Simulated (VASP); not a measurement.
# PbS in VASP: single point with PBE

Aim: the single point of PbS with PBE.

Program: VASP 6.6.1. These are calculated values, not measurements. Logs are shortened: lines on timing, memory, paths and dates and some standing lists are left out, and cuts for length are marked.

### 1 The cell of the first run

The cell holds a slab with vacuum, 4 atoms: a = 4.192 Å, b = 4.069 Å, c = 11.794 Å, α = 96.13°, β = 93.81°, γ = 89.21°.

### 2 Single point, PBE (equal xy, yz and zx shear strains of -3 %)

Contents of INCAR:

```
  PREC = Accurate
  ENCUT = 520
  EDIFF = 1E-7
  ISMEAR = -1
  SIGMA = 0.01
  LREAL = F
  LASPH = T
  NELM = 80
  ALGO = Normal
  ISIF = 2
  LWAVE = F
  LCHARG = F
  GGA = PE
  NBANDS = 28
```

Contents of KPOINTS:

```
regular mesh
0
Gamma
  7 7 3
```

Contents of POSCAR:

```
PbS
1.0
    2.9840000000     -2.9441075000     -0.0006075000
    2.8970000000      2.8558925000     -0.0876075000
   -1.2556893500     -0.1594386000     11.7254907500
Pb S
2 2
Direct
    0.7756000000      0.7756000000      0.6363800000
    0.2244000000      0.2244000000      0.3636200000
    0.2684000000      0.2684000000      0.5986000000
    0.7316000000      0.7316000000      0.4014000000
```

Potentials or basis: VASP PAW PBE potentials, release 64 (Pb_d, S).

Command:

```bash
$ cat potpaw_PBE.64/Pb_d/POTCAR potpaw_PBE.64/S/POTCAR > POTCAR
$ mpirun -np 1 vasp_std > vasp.out
```

OUTCAR:

```text
PREC = Accurate
   ENCUT = 520
   EDIFF = 1E-7
   ISMEAR = -1
   LREAL = F
   LASPH = T
   NELM = 80
   ISIF = 2
   GGA = PE

 ion  position               nearest neighbor table
   1  0.776  0.776  0.636-   4 2.75   3 2.92   3 2.95   3 2.96   3 2.99
   2  0.224  0.224  0.364-   3 2.75   4 2.92   4 2.95   4 2.96   4 2.99
   3  0.268  0.268  0.599-   2 2.75   1 2.92   1 2.95   1 2.96   1 2.99
   4  0.732  0.732  0.401-   1 2.75   2 2.92   2 2.95   2 2.96   2 2.99

  LATTYP: Found a triclinic cell.
 ALAT       =    17.6384875276
 B/A-ratio  =     0.3334936211
 C/A-ratio  =     1.3325337782
 COS(alpha) =     0.0001226985
 COS(beta)  =     0.6587315133
 COS(gamma) =     0.7479952466

  Lattice vectors:

 A1 = (  13.0176893500,  -0.0169914000, -11.9019207500)
 A2 = (   5.8810000000,  -0.0882150000,  -0.0882150000)
 A3 = (  -0.3856213000,  -2.5370153000, -23.3633740000)

Analysis of symmetry for initial positions (statically):
=====================================================================
 Subroutine PRICEL returns:
 Original cell was already a primitive cell.

 Routine SETGRP: Setting up the symmetry group for a
 triclinic supercell.

 Subroutine GETGRP returns: Found  2 space group operations
 (whereof  2 operations were pure point group operations)
 out of a pool of  2 trial point group operations.

The static configuration has the point symmetry S_2 .

Analysis of symmetry for dynamics (positions and initial velocities):
=====================================================================
 Subroutine PRICEL returns:
 Original cell was already a primitive cell.

 Routine SETGRP: Setting up the symmetry group for a
 triclinic supercell.

 Subroutine GETGRP returns: Found  2 space group operations
 (whereof  2 operations were pure point group operations)
 out of a pool of  2 trial point group operations.

The dynamic configuration has the point symmetry S_2 .

 Subroutine INISYM returns: Found  2 space group operations
 (whereof  2 operations are pure point group operations),
 and found     1 'primitive' translations

----------------------------------------------------------------------------------------

                                     Primitive cell

  volume of cell :     199.5646

  direct lattice vectors                    reciprocal lattice vectors
     2.984000000 -2.944107500 -0.000607500     0.167728991 -0.169663031  0.015655180
     2.897000000  2.855892500 -0.087607500     0.172982573  0.175322163  0.020908762
[... 89 lines left out ...]
   EDIFF  = 0.1E-06   stopping-criterion for ELM
   LREAL  =      F    real-space projection
   EDIFFG = 0.1E-05   stopping-criterion for IOM
   NSW    =      0    number of steps for IOM
   IBRION =     -1    ionic relax: 0-MD 1-quasi-New 2-CG
   NFREE  =      0    steps in history (QN), initial steepest desc. (CG)
   ISIF   =      2    stress and relaxation
   ISYM   =      2    0-nonsym 1-usesym 2-fastsym
   POTIM  = 0.5000    time-step for ionic-motion
   TEBEG  =    0.0;   TEEND  =   0.0 temperature during run
   PSTRESS=    0.0 pullay stress
   NELECT =      40.0000    total number of electrons
   NUPDOWN=      -1.0000    fix difference up-down
   EMIN   =  10.00;   EMAX   =-10.00  energy-range for DOS
   EFERMI =   0.00;   METHOD = LEGACY
   ISMEAR =    -1;   SIGMA  =   0.01  broadening in eV -4-tet -1-fermi 0-gaus
   EFERMI_NEDOS =   21; number of points for ismear=-14 and -15
   IALGO  =     38    algorithm
   IMIX   =      4    mixing-type and parameters
     AMIX     =   0.40;   BMIX     =  1.00
     AMIX_MAG =   1.60;   BMIX_MAG =  1.00
  volume/ion in A,a.u.               =      49.89       336.68
  Fermi-wavevector in a.u.,A,eV,Ry     =   0.958077  1.810503 12.488939  0.917911
  Thomas-Fermi vector in A             =   2.087152
   LORBIT       =      0    0 simple, 1 ext, 2 COOP (PROOUT), +10 PAW based schemes
   GGA     = PE    functional components
   LHFCALC =     F    Hartree Fock is set to
   AEXX    =    0.0000 exact exchange contribution
   IVDW    =     0    specifies the selected vdW correction
   LEPSILON=     F    determine dielectric tensor
   LRPA    =     F    only Hartree local field effects (RPA)
 non-spin polarized calculation
  energy-cutoff  :      520.00
  volume of cell :      199.56
 maximum number of plane-waves:      5403
   NGX = 15   NGY = 15   NGZ = 43

 number of electron      40.0000006 magnetization

 Free energy of the ion-electron system (eV)
  ---------------------------------------------------
  ext. energy  EPLUGINS =         0.00000000
  ---------------------------------------------------
  free energy    TOTEN  =       -17.17102643 eV

  energy without entropy =      -17.17102643  energy(sigma->0) =      -17.17102643

 E-fermi :   1.0157     XC(G=0):  -5.9174

 val. band max:        0.7402054501   @ k =   0.4286   0.0000   0.3333
 cond. band min:       1.9836140711   @ k =   0.0000   0.0000   0.3333
 fundamental gap:      1.2434086210
 Fermi energy:         1.0157174499

 k-point     1 :       0.0000    0.0000    0.0000
  band No.  band energies     occupation
      1     -15.6243      2.00000
      2     -15.5465      2.00000
      3     -15.5442      2.00000
      4     -15.5277      2.00000
      5     -15.5049      2.00000
      6     -15.4993      2.00000
[... 733 lines left out ...]
     27       6.6478      0.00000
     28       7.5368      0.00000

 [... further k-points ...]

------------------------ aborting loop because EDIFF is reached ----------------------------------------

  FORCE on cell =-STRESS in cart. coord.  units (eV):
  Direction    XX          YY          ZZ          XY          YZ          ZX
  --------------------------------------------------------------------------------------
  -------------------------------------------------------------------------------------
  Total        0.6316124      1.7426822     -1.5056123      0.4260670      0.1935952      0.1842508
  in kB        5.0708137     13.9908859    -12.0876028      3.4206208      1.5542524      1.4792321
  external PRESSURE =       2.3246989 kB  Pullay stress =       0.0000000 kB

 VOLUME and BASIS-vectors are now :
 -----------------------------------------------------------------------------
  energy-cutoff  :      520.00
  volume of cell :      199.56
      direct lattice vectors                 reciprocal lattice vectors
     2.984000000 -2.944107500 -0.000607500     0.167728991 -0.169663031  0.015655180
     2.897000000  2.855892500 -0.087607500     0.172982573  0.175322163  0.020908762
    -1.255689350 -0.159438600 11.725490750     0.001301137  0.001301137  0.085441309

 POSITION                                       TOTAL-FORCE (eV/Angst)
 -----------------------------------------------------------------------------------
      3.76221     -0.16988      7.39345         0.009755      0.015413     -0.407716
      0.86310     -0.07777      4.24383        -0.009755     -0.015413      0.407716
      0.82680     -0.11912      6.99520         0.073371      0.077457     -0.065523
      3.79851     -0.12854      4.64207        -0.073371     -0.077457      0.065523
 -----------------------------------------------------------------------------------
    total drift:                                0.000000      0.000000      0.000000

  FREE ENERGIE OF THE ION-ELECTRON SYSTEM (eV)
  ---------------------------------------------------
  free  energy   TOTEN  =       -17.1710264291 eV

  energy  without entropy=      -17.1710264291  energy(sigma->0) =      -17.17102643
```

OSZICAR:

```text
N       E                     dE             d eps       ncg     rms          rms(c)
DAV:   1     0.405334065918E+03    0.40533E+03   -0.17741E+04  4152   0.129E+03
DAV:   2     0.328350927854E+02   -0.37250E+03   -0.36122E+03  4396   0.349E+02
DAV:   3    -0.162350637838E+02   -0.49070E+02   -0.48133E+02  5540   0.150E+02
[... 11 lines left out ...]
DAV:  15    -0.171710233433E+02   -0.10961E-03   -0.43722E-05  4268   0.361E-02    0.899E-03
DAV:  16    -0.171710257072E+02   -0.23639E-05   -0.60908E-06  5108   0.141E-02    0.694E-03
DAV:  17    -0.171710258805E+02   -0.17332E-06   -0.35522E-07  4396   0.330E-03    0.203E-03
DAV:  18    -0.171710264137E+02   -0.53320E-06   -0.54907E-07  3704   0.374E-03    0.206E-03
DAV:  19    -0.171710264291E+02   -0.15360E-07   -0.35173E-08  4244   0.128E-03
   1 F= -.17171026E+02 E0= -.17171026E+02  d E =-.259746E-13
```

stdout:

```text
POSCAR found type information on POSCAR PbS
 POSCAR found :  2 types and       4 ions
 scaLAPACK will be used
 LDA part: xc-table for (Slater+PW92), standard interpolation
 POSCAR, INCAR and KPOINTS ok, starting setup
 FFT: planning ... GRIDC
 FFT: planning ... GRID_SOFT
 FFT: planning ... GRID
 WAVECAR not read
 entering main loop
```

Run time: 12 min. Hardware: 1 thread of Intel Xeon 8259CL, shared host; peak memory 0.5 GiB.

Results:

```
Free energy            : -17.1710 eV
Largest force          : 0.408 eV/Å
Band gap on the k mesh : 1.24 eV (least direct gap 1.26 eV)
```

Forces on the atoms (eV/Å):
```
Pb   0.010  0.015 -0.408
Pb  -0.010 -0.015  0.408
S    0.073  0.077 -0.066
S   -0.073 -0.077  0.066
```

Caveat: the cell differs from its parent crystal (equal xy, yz and zx shear strains of -3 %); there is no dipole correction, which matters where the two faces differ; spin-orbit coupling is left out, which moves the levels of the heavy elements.
